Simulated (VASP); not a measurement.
# GaN in VASP: single point with PBE+D4

Aim: the single point of GaN with PBE+D4.

All numbers are computed with VASP 6.6.1; they aren't measurements. Logs are shortened: lines on timing, memory, paths and dates and some standing lists are left out, and cuts for length are marked.

## (1) The cell of the first run

The cell holds a slab with vacuum, 2 atoms: a = 3.202 Å, b = 3.202 Å, c = 18.200 Å, α = 90.00°, β = 90.00°, γ = 120.00°.

## (2) Single point, PBE+D4

Input file INCAR:

```
PREC     = Accurate       # precision mode
ENCUT    = 520            # plane-wave cutoff, eV
EDIFF    = 1E-6           # SCF threshold, eV
ISMEAR   = 0              # smearing method
SIGMA    = 0.04           # smearing width, eV
LREAL    = False          # projectors in reciprocal space
LASPH    = True           # aspherical terms in the spheres
NELM     = 120            # most SCF steps
ALGO     = Normal         # electronic algorithm
ISIF     = 2              # what is computed and relaxed
LWAVE    = False          # write WAVECAR
LCHARG   = False          # write CHGCAR
LDIPOL   = True         
IDIPOL   = 3            
DIPOL    = 0.5 0.5 0.401
GGA      = PE             # functional
IVDW     = 13             # dispersion correction
NBANDS   = 16             # bands
GGA_COMPAT= False        
NELMDL   = -8
```

Input file KPOINTS:

```
Automatic mesh
0
Gamma
  12 12 1
```

Input file POSCAR:

```
GaN
1.0
    3.2021621081      0.0000000000      0.0000000000
   -1.6010810541      2.7731537327      0.0000000000
    0.0000000000      0.0000000000     18.2000000000
Ga N
1 1
Direct
    0.3333333333      0.6666666667      0.4012736988
    0.6666666667      0.3333333333      0.4004890722
```

Potentials or basis: VASP PAW PBE potentials, release 64 (Ga_d, N).

The run is started by

```sh
cat potpaw_PBE.64/Ga_d/POTCAR potpaw_PBE.64/N/POTCAR > POTCAR
mpirun -np 1 vasp_std > vasp.out
```

OUTCAR:

```text
PREC = Accurate
   ENCUT = 520
   EDIFF = 1E-6
   ISMEAR = 0
   LREAL = False
   LASPH = True
   NELM = 120
   ISIF = 2
   GGA = PE
   IVDW = 13
   NELMDL = -8

 ion  position               nearest neighbor table
   1  0.333  0.667  0.401-   2 1.85   2 1.85   2 1.85
   2  0.667  0.333  0.400-   1 1.85   1 1.85   1 1.85

  LATTYP: Found a hexagonal cell.
 ALAT       =     3.2021621081
 C/A-ratio  =     5.6836597854

  Lattice vectors:

 A1 = (   3.2021621081,   0.0000000000,   0.0000000000)
 A2 = (  -1.6010810541,   2.7731537327,   0.0000000000)
 A3 = (   0.0000000000,   0.0000000000,  18.2000000000)

Analysis of symmetry for initial positions (statically):
=====================================================================
 Subroutine PRICEL returns:
 Original cell was already a primitive cell.

 Routine SETGRP: Setting up the symmetry group for a
 hexagonal supercell.

 Subroutine GETGRP returns: Found  6 space group operations
 (whereof  6 operations were pure point group operations)
 out of a pool of 24 trial point group operations.

The static configuration has the point symmetry C_3v.

Analysis of symmetry for dynamics (positions and initial velocities):
=====================================================================
 Subroutine PRICEL returns:
 Original cell was already a primitive cell.

 Routine SETGRP: Setting up the symmetry group for a
 hexagonal supercell.

 Subroutine GETGRP returns: Found  6 space group operations
 (whereof  6 operations were pure point group operations)
 out of a pool of 24 trial point group operations.

The dynamic configuration has the point symmetry C_3v.

 Subroutine INISYM returns: Found  6 space group operations
 (whereof  6 operations are pure point group operations),
 and found     1 'primitive' translations

----------------------------------------------------------------------------------------

                                     Primitive cell

  volume of cell :     161.6176

  direct lattice vectors                    reciprocal lattice vectors
     3.202162108  0.000000000  0.000000000     0.312288999  0.180300138  0.000000000
    -1.601081054  2.773153733  0.000000000     0.000000000  0.360600275  0.000000000
     0.000000000  0.000000000 18.200000000     0.000000000  0.000000000  0.054945055

  length of vectors
     3.202162108  3.202162108 18.200000000     0.360600276  0.360600275  0.054945055

  position of ions in fractional coordinates (direct lattice)
     0.333333333  0.666666667  0.401273699
     0.666666667  0.333333333  0.400489072

  ion indices of the primitive-cell ions
   primitive index   ion index
                 1           1
                 2           2

----------------------------------------------------------------------------------------

 KPOINTS: Automatic mesh

Automatic generation of k-mesh.
 Grid dimensions read from file:
 generate k-points for:   12   12    1

 Generating k-lattice:

  Cartesian coordinates                     Fractional coordinates (reciprocal lattice)
     0.026024083  0.015025011  0.000000000     0.083333333 -0.000000000  0.000000000
     0.000000000  0.030050023  0.000000000     0.000000000  0.083333333  0.000000000
     0.000000000  0.000000000  0.054945055     0.000000000  0.000000000  1.000000000

  Length of vectors
     0.030050023  0.030050023  0.054945055

  Shift w.r.t. Gamma in fractional coordinates (k-lattice)
     0.000000000  0.000000000  0.000000000

 Subroutine IBZKPT returns following result:
 ===========================================

 Found     19 irreducible k-points:

 Following reciprocal coordinates:
            Coordinates               Weight
  0.000000  0.000000  0.000000      1.000000
  0.083333  0.000000  0.000000      6.000000
  0.166667  0.000000  0.000000      6.000000
  0.250000  0.000000  0.000000      6.000000
  0.333333  0.000000  0.000000      6.000000
  0.416667  0.000000  0.000000      6.000000
[... 11 lines left out ...]
  0.333333  0.250000  0.000000     12.000000
  0.333333  0.333333  0.000000      2.000000
   k-points           NKPTS =     19   k-points in BZ     NKDIM =     19   number of bands    NBANDS=     16
   number of dos      NEDOS =    301   number of ions     NIONS =      2
   total plane-waves  NPLWV =  80640
   dimension x,y,z NGX =    24 NGY =   24 NGZ =  140
   dimension x,y,z NGXF=    48 NGYF=   48 NGZF=  280
   ions per type =               1   1
   NGX,Y,Z   is equivalent  to a cutoff of  12.46, 12.46, 12.79 a.u.
   NGXF,Y,Z  is equivalent  to a cutoff of  24.92, 24.92, 25.58 a.u.
 SYSTEM =  unknown system
   PREC   = accura    normal or accurate (medium, high low for compatibility)
   ISTART =      0    job   : 0-new  1-cont  2-samecut
   ICHARG =      2    charge: 1-file 2-atom 10-const
   ISPIN  =      1    spin polarized calculation?
   LNONCOLLINEAR =      F non collinear calculations
   LSORBIT =      F    spin-orbit coupling
   LASPH  =      T    aspherical Exc in radial PAW
   ENCUT  =  520.0 eV  38.22 Ry    6.18 a.u.   5.95  5.95 33.84*2*pi/ulx,y,z
   NELM   =    120;   NELMIN=  2; NELMDL= -8     # of ELM steps
   EDIFF  = 0.1E-05   stopping-criterion for ELM
   LREAL  =      F    real-space projection
   EDIFFG = 0.1E-04   stopping-criterion for IOM
   NSW    =      0    number of steps for IOM
   IBRION =     -1    ionic relax: 0-MD 1-quasi-New 2-CG
   NFREE  =      0    steps in history (QN), initial steepest desc. (CG)
   ISIF   =      2    stress and relaxation
   ISYM   =      2    0-nonsym 1-usesym 2-fastsym
   POTIM  = 0.5000    time-step for ionic-motion
   TEBEG  =    0.0;   TEEND  =   0.0 temperature during run
   PSTRESS=    0.0 pullay stress
   NELECT =      18.0000    total number of electrons
   NUPDOWN=      -1.0000    fix difference up-down
   EMIN   =  10.00;   EMAX   =-10.00  energy-range for DOS
   EFERMI =   0.00;   METHOD = LEGACY
   ISMEAR =     0;   SIGMA  =   0.04  broadening in eV -4-tet -1-fermi 0-gaus
   EFERMI_NEDOS =   21; number of points for ismear=-14 and -15
   IALGO  =     38    algorithm
   IMIX   =      4    mixing-type and parameters
     AMIX     =   0.40;   BMIX     =  1.00
     AMIX_MAG =   1.60;   BMIX_MAG =  1.00
  volume/ion in A,a.u.               =      80.81       545.32
  Fermi-wavevector in a.u.,A,eV,Ry     =   0.787655  1.488452  8.441063  0.620401
  Thomas-Fermi vector in A             =   1.892439
   LORBIT       =      0    0 simple, 1 ext, 2 COOP (PROOUT), +10 PAW based schemes
   GGA     = PE    functional components
   LHFCALC =     F    Hartree Fock is set to
   AEXX    =    0.0000 exact exchange contribution
   IVDW    =    13    specifies the selected vdW correction
   LEPSILON=     F    determine dielectric tensor
   LRPA    =     F    only Hartree local field effects (RPA)
 non-spin polarized calculation
 Gauss-broadening in eV      SIGMA  =   0.04
  energy-cutoff  :      520.00
  volume of cell :      161.62
 maximum number of plane-waves:      4392
 NGX is ok and might be reduce to    24
   NGX = 11   NGY = 11   NGZ = 67

 number of electron      17.9999998 magnetization

 dipolmoment           0.000000      0.000000     -0.004183 electrons x Angstroem

 Free energy of the ion-electron system (eV)
  ---------------------------------------------------
  ext. energy  EPLUGINS =         0.00000000
  ---------------------------------------------------
  free energy    TOTEN  =       -11.45365933 eV

  energy without entropy =      -11.45365933  energy(sigma->0) =      -11.45365933

 E-fermi :  -3.6621     XC(G=0):  -2.4078

 val. band max:       -3.8473410120   @ k =   0.3333   0.3333   0.0000
 cond. band min:      -1.6367728603   @ k =   0.0000   0.0000   0.0000
 fundamental gap:      2.2105681517
 Fermi energy:        -3.6621421898

 k-point     1 :       0.0000    0.0000    0.0000
  band No.  band energies     occupation
      1     -19.1456      2.00000
      2     -17.1987      2.00000
      3     -17.1987      2.00000
      4     -16.9500      2.00000
      5     -16.9500      2.00000
      6     -16.2844      2.00000
[... 8 lines left out ...]
     15       3.9312      0.00000
     16       4.3508      0.00000

 k-point     2 :       0.0833    0.0000    0.0000
  band No.  band energies     occupation
      1     -19.0920      2.00000
      2     -17.2025      2.00000
      3     -17.1788      2.00000
      4     -16.9588      2.00000
      5     -16.9513      2.00000
      6     -16.2470      2.00000
[... 8 lines left out ...]
     15       4.0855      0.00000
     16       4.3948      0.00000

 k-point     3 :       0.1667    0.0000    0.0000
  band No.  band energies     occupation
      1     -18.9496      2.00000
      2     -17.2060      2.00000
      3     -17.1236      2.00000
      4     -16.9822      2.00000
      5     -16.9547      2.00000
      6     -16.1297      2.00000
[... 8 lines left out ...]
     15       4.5027      0.00000
     16       4.5352      0.00000

 k-point     4 :       0.2500    0.0000    0.0000
  band No.  band energies     occupation
      1     -18.7701      2.00000
      2     -17.1943      2.00000
      3     -17.0461      2.00000
      4     -17.0135      2.00000
      5     -16.9594      2.00000
      6     -15.9168      2.00000
[... 8 lines left out ...]
     15       4.8241      0.00000
     16       4.8563      0.00000
[... 229 lines left out ...]
 k-point    17 :       0.2500    0.2500    0.0000
  band No.  band energies     occupation
      1     -18.4700      2.00000
      2     -17.1794      2.00000
      3     -17.0547      2.00000
      4     -16.9881      2.00000
      5     -16.9037      2.00000
      6     -15.0909      2.00000
[... 8 lines left out ...]
     15       5.9813      0.00000
     16       6.1315      0.00000

 k-point    18 :       0.3333    0.2500    0.0000
  band No.  band energies     occupation
      1     -18.4242      2.00000
      2     -17.1707      2.00000
      3     -17.0586      2.00000
      4     -16.9966      2.00000
      5     -16.8910      2.00000
      6     -14.8396      2.00000
[... 8 lines left out ...]
     15       6.6542      0.00000
     16       6.8569      0.00000

 k-point    19 :       0.3333    0.3333    0.0000
  band No.  band energies     occupation
      1     -18.4046      2.00000
      2     -17.1737      2.00000
      3     -17.0560      2.00000
      4     -17.0037      2.00000
      5     -16.8904      2.00000
      6     -14.7361      2.00000
[... 8 lines left out ...]
     15       7.3203      0.00000
     16       7.6675      0.00000

------------------------ aborting loop because EDIFF is reached ----------------------------------------

 vacuum level on the upper side and lower side of the slab       (xc-potential included)        -0.173        -0.095

  DFT-D4 for vdW energy calculation

  Edisp (eV):   -0.31831

  FORCE on cell =-STRESS in cart. coord.  units (eV):
  Direction    XX          YY          ZZ          XY          YZ          ZX
  --------------------------------------------------------------------------------------
  -------------------------------------------------------------------------------------
  Total      -0.10597    -0.10597    -0.01460     0.00000     0.00000    -0.00000
  in kB      -1.05057    -1.05057    -0.14472     0.00000     0.00000    -0.00000
  external pressure =       -0.75 kB  Pullay stress =        0.00 kB

 VOLUME and BASIS-vectors are now :
 -----------------------------------------------------------------------------
  energy-cutoff  :      520.00
  volume of cell :      161.62
      direct lattice vectors                 reciprocal lattice vectors
     3.202162108  0.000000000  0.000000000     0.312288999  0.180300138  0.000000000
    -1.601081054  2.773153733  0.000000000     0.000000000  0.360600275  0.000000000
     0.000000000  0.000000000 18.200000000     0.000000000  0.000000000  0.054945055

 POSITION                                       TOTAL-FORCE (eV/Angst)
 -----------------------------------------------------------------------------------
     -0.00000      1.84877      7.30318        -0.000000      0.000000     -0.050493
      1.60108      0.92438      7.28890         0.000000     -0.000000      0.050493
 -----------------------------------------------------------------------------------
    total drift:                                0.000006     -0.000004      0.001502

  FREE ENERGIE OF THE ION-ELECTRON SYSTEM (eV)
  ---------------------------------------------------
  free  energy   TOTEN  =       -11.7719657808 eV

  energy  without entropy=      -11.7719657808  energy(sigma->0) =      -11.77196578

 vacuum level on the upper side and lower side of the slab         1.311         1.389
```

It took 79 s on 1 thread of Intel Xeon 8481C, shared host; peak memory 0.28 GiB.

Results:

```
Free energy                : -11.7720 eV
Largest force              : 0.050 eV/Å
Band gap on the k mesh     : 2.21 eV (least direct gap 2.50 eV)
Dispersion energy per atom : -0.159 eV
```

Forces in eV/Å, atoms in the order of the input:
```
Ga   0.000  0.000 -0.050
N    0.000  0.000  0.050
```
